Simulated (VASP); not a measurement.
# Hg2TeF2 (Cmmm) in VASP: relaxation of cell and atoms with PBE

Aim: the relaxation of cell and atoms of Hg2TeF2 with PBE.

All numbers are computed with VASP 6.6.1; they aren't measurements. Logs are shortened: lines on timing, memory, paths and dates and some standing lists are left out, and cuts for length are marked.

## 1. The cell of the first run

It takes space group Cmmm (No. 65, orthorhombic). The conventional cell has a = 6.377 Å, b = 9.034 Å, c = 4.225 Å, α = 90.00°, β = 90.00°, γ = 90.00°. Hg (site symmetry 2/m) has 4 F at 2.86 Å and 2 Hg at 3.19 Å and 4 Te at 3.48 Å within 3.8 Å. Te (site symmetry mmm) has 2 F at 1.36 Å within 1.8 Å. F (site symmetry mm2) has 1 Te at 1.36 Å and 1 F at 1.50 Å within 1.8 Å.

The cell was generated, and may not be a known phase.

## 2. Relaxation of cell and atoms, PBE

Input file INCAR:

```
SYSTEM = Hg2TeF2
  PREC = Accurate
  ENCUT = 600
  EDIFF = 1E-7
  ISMEAR = 0
  SIGMA = 0.15
  LREAL = .FALSE.
  LASPH = .TRUE.
  NELM = 120
  ALGO = Normal
  ISIF = 3
  LWAVE = .FALSE.
  LCHARG = .FALSE.
  GGA = PE
  IBRION = 2
  NSW = 36
  EDIFFG = -0.08
  GGA_COMPAT = .FALSE.
  NELMIN = 4
```

Input file KPOINTS:

```
regular mesh
0
G
  3 3 3
  0 0 0
```

Input file POSCAR:

```
Hg2TeF2
1.0
    3.1885861800     -4.5171093200      0.0000000000
    3.1885861800      4.5171093200      0.0000000000
    0.0000000000      0.0000000000      4.2249129100
Hg Te F
2 1 2
Direct
    0.0000000000      0.5000000000      0.5000000000
    0.5000000000      0.0000000000      0.5000000000
    0.5000000000      0.5000000000      0.0000000000
    0.5000000000      0.5000000000      0.3225171600
    0.5000000000      0.5000000000      0.6774828400
```

Potentials or basis: VASP PAW PBE potentials, release 64 (Hg, Te, F).

Launch:

```console
$ cat potpaw_PBE.64/Hg/POTCAR potpaw_PBE.64/Te/POTCAR potpaw_PBE.64/F/POTCAR > POTCAR
$ mpirun -np 1 vasp_std > vasp.out
```

OUTCAR:

```text
SYSTEM = Hg2TeF2
   PREC = Accurate
   ENCUT = 600
   EDIFF = 1E-7
   ISMEAR = 0
   LREAL = .FALSE.
   LASPH = .TRUE.
   NELM = 120
   ISIF = 3
   GGA = PE
   IBRION = 2
   NSW = 36
   EDIFFG = -0.08
   NELMIN = 4

 ion  position               nearest neighbor table
   1  0.000  0.500  0.500-   4 2.86   5 2.86   4 2.86   5 2.86   2 3.19   2 3.19   3 3.48   3 3.48
                             3 3.48   3 3.48
   2  0.500  0.000  0.500-   4 2.86   5 2.86   4 2.86   5 2.86   1 3.19   1 3.19   3 3.48   3 3.48
                             3 3.48   3 3.48
   3  0.500  0.500  0.000-   4 1.36   5 1.36   1 3.48   2 3.48   1 3.48   2 3.48   2 3.48   2 3.48
                             1 3.48   1 3.48
   4  0.500  0.500  0.323-   3 1.36   5 1.50   1 2.86   2 2.86   2 2.86   1 2.86
   5  0.500  0.500  0.677-   3 1.36   4 1.50   1 2.86   2 2.86   2 2.86   1 2.86

 -----------------------------------------------------------------------------
|                                                                             |
|           W    W    AA    RRRRR   N    N  II  N    N   GGGG   !!!           |
|           W    W   A  A   R    R  NN   N  II  NN   N  G    G  !!!           |
|           W    W  A    A  R    R  N N  N  II  N N  N  G       !!!           |
|           W WW W  AAAAAA  RRRRR   N  N N  II  N  N N  G  GGG   !            |
|           WW  WW  A    A  R   R   N   NN  II  N   NN  G    G                |
|           W    W  A    A  R    R  N    N  II  N    N   GGGG   !!!           |
|                                                                             |
|     The distance between some ions is very small. Please check the          |
|     nearest-neighbor list in the OUTCAR file.                               |
|     I HOPE YOU KNOW WHAT YOU ARE DOING!                                     |
|                                                                             |
 -----------------------------------------------------------------------------

  LATTYP: Found a base centered orthorhombic cell.
 ALAT       =     6.3771723600
 B/A-ratio  =     1.4166495948
 C/A-ratio  =     0.6625056799

  Lattice vectors:

 A1 = (   3.1885861800,  -4.5171093200,   0.0000000000)
 A2 = (   3.1885861800,   4.5171093200,   0.0000000000)
 A3 = (   0.0000000000,   0.0000000000,   4.2249129100)

Analysis of symmetry for initial positions (statically):
=====================================================================
 Subroutine PRICEL returns:
 Original cell was already a primitive cell.

 Routine SETGRP: Setting up the symmetry group for a
 base centered orthorhombic supercell.

 Subroutine GETGRP returns: Found  8 space group operations
 (whereof  8 operations were pure point group operations)
 out of a pool of  8 trial point group operations.

The static configuration has the point symmetry D_2h.

Analysis of symmetry for dynamics (positions and initial velocities):
=====================================================================
 Subroutine PRICEL returns:
 Original cell was already a primitive cell.

 Routine SETGRP: Setting up the symmetry group for a
 base centered orthorhombic supercell.

 Subroutine GETGRP returns: Found  8 space group operations
[... 104 lines left out ...]
   NUPDOWN=      -1.0000    fix difference up-down
   EMIN   =  10.00;   EMAX   =-10.00  energy-range for DOS
   EFERMI =   0.00;   METHOD = LEGACY
   ISMEAR =     0;   SIGMA  =   0.15  broadening in eV -4-tet -1-fermi 0-gaus
   EFERMI_NEDOS =   21; number of points for ismear=-14 and -15
   IALGO  =     38    algorithm
   IMIX   =      4    mixing-type and parameters
     AMIX     =   0.40;   BMIX     =  1.00
     AMIX_MAG =   1.60;   BMIX_MAG =  1.00
  volume/ion in A,a.u.               =      24.34       164.26
  Fermi-wavevector in a.u.,A,eV,Ry     =   1.166246  2.203886 18.505693  1.360130
  Thomas-Fermi vector in A             =   2.302762
   LORBIT       =      0    0 simple, 1 ext, 2 COOP (PROOUT), +10 PAW based schemes
   GGA     = PE    functional components
   LHFCALC =     F    Hartree Fock is set to
   AEXX    =    0.0000 exact exchange contribution
   IVDW    =     0    specifies the selected vdW correction
   LEPSILON=     F    determine dielectric tensor
   LRPA    =     F    only Hartree local field effects (RPA)
 conjugate gradient relaxation of ions
 non-spin polarized calculation
 Gauss-broadening in eV      SIGMA  =   0.15
  energy-cutoff  :      600.00
  volume of cell :      121.70
 maximum number of plane-waves:      4080
 NGX is ok and might be reduce to    48

--------------------------------------- Ionic step        1  -------------------------------------------

 number of electron      44.0000014 magnetization

 Free energy of the ion-electron system (eV)
  ---------------------------------------------------
  ext. energy  EPLUGINS =         0.00000000
  ---------------------------------------------------
  free energy    TOTEN  =        20.49585049 eV

  energy without entropy =       20.55790339  energy(sigma->0) =       20.52687694

 E-fermi :   2.4324     XC(G=0):  -8.7154

 val. band max:        2.3712774397   @ k =   0.3333   0.0000   0.3333
 cond. band min:       2.4700662851   @ k =   0.0000   0.0000   0.3333
 fundamental gap:      0.0987888454
 Fermi energy:         2.4323596208

 k-point     1 :       0.0000    0.0000    0.0000
  band No.  band energies     occupation
      1     -28.8709      2.00000
      2     -28.4937      2.00000
      3     -14.4851      2.00000
      4     -10.5941      2.00000
      5     -10.4852      2.00000
      6      -6.5531      2.00000
[... 331 lines left out ...]
  FREE ENERGIE OF THE ION-ELECTRON SYSTEM (eV)
  ---------------------------------------------------
  free  energy   TOTEN  =        -2.3614259523 eV

  energy  without entropy=       -2.2530406273  energy(sigma->0) =       -2.30723329

[... ionic steps 4 to 17 ...]

--------------------------------------- Ionic step       18  -------------------------------------------

 number of electron      44.0000035 magnetization

------------------------ aborting loop because EDIFF is reached ----------------------------------------
[... 73 lines left out ...]
--------------------------------------- Ionic step       20  -------------------------------------------

 number of electron      44.0000044 magnetization

 Free energy of the ion-electron system (eV)
  ---------------------------------------------------
  ext. energy  EPLUGINS =         0.00000000
  ---------------------------------------------------
  free energy    TOTEN  =        -9.45427229 eV

  energy without entropy =       -9.39393771  energy(sigma->0) =       -9.42410500

 E-fermi :  -0.3070     XC(G=0):  -7.4500

 val. band max:       -0.3110723964   @ k =   0.3333   0.0000   0.0000
 cond. band min:      -0.2614320752   @ k =  -0.3333   0.3333   0.0000
 fundamental gap:      0.0496403212
 Fermi energy:        -0.3069741959

 k-point     1 :       0.0000    0.0000    0.0000
  band No.  band energies     occupation
      1     -23.4810      2.00000
      2     -23.0915      2.00000
      3     -10.8412      2.00000
      4      -8.2207      2.00000
      5      -6.9267      2.00000
      6      -6.8031      2.00000
[... 253 lines left out ...]
  FREE ENERGIE OF THE ION-ELECTRON SYSTEM (eV)
  ---------------------------------------------------
  free  energy   TOTEN  =        -9.4542722930 eV

  energy  without entropy=       -9.3939377112  energy(sigma->0) =       -9.42410500

 reached required accuracy - stopping structural energy minimisation
```

It took 13 min on 1 thread of Intel Xeon (Emerald Rapids), shared host; peak memory 0.31 GiB.

What came out:

* Free energy: -9.4543 eV
* Relaxed volume: 32.34 Å³/atom
* Relaxed cell: a = 5.499 Å, b = 5.499 Å, c = 6.242 Å, α = 90.00°, β = 90.00°, γ = 121.07°
* Space group after relaxing (to 0.1 Å): Cmmm (No. 65)
* Pressure after relaxing: 0.2 GPa
* Largest force after relaxing: 0.052 eV/Å
* Band gap on the k mesh: zero (bands 22 and 23 overlap by 0.42 eV)

Forces in eV/Å, atoms in the order of the input:
```
Hg   0.000  0.000  0.000
Hg   0.000  0.000  0.000
Te   0.000  0.000  0.000
F    0.000  0.000  0.052
F    0.000  0.000 -0.052
```

Final structure:
```yaml
crystal:
  lattice:
    - [2.70524, -4.78791, 0.00000]
    - [2.70524, 4.78791, 0.00000]
    - [0.00000, 0.00000, 6.24208]
  atoms:
    - { symbol: Hg, position: [0.00000, 0.50000, 0.50000] }
    - { symbol: Hg, position: [0.50000, 0.00000, 0.50000] }
    - { symbol: Te, position: [0.50000, 0.50000, 0.00000] }
    - { symbol: F, position: [0.50000, 0.50000, 0.68031] }
    - { symbol: F, position: [0.50000, 0.50000, 0.31969] }
```

Caveat: the k points lie up to 0.44 Å⁻¹ apart in the final cell; the volume moved by over 15 % at a fixed basis, so the end points are rough; spin-orbit coupling is left out, which moves the levels of the heavy elements; the relaxation stopped at a loose force limit of 0.08 eV/Å, so its end isn't a converged minimum.

The gap in the log of VASP goes by the Fermi energy; the results here count the filled bands.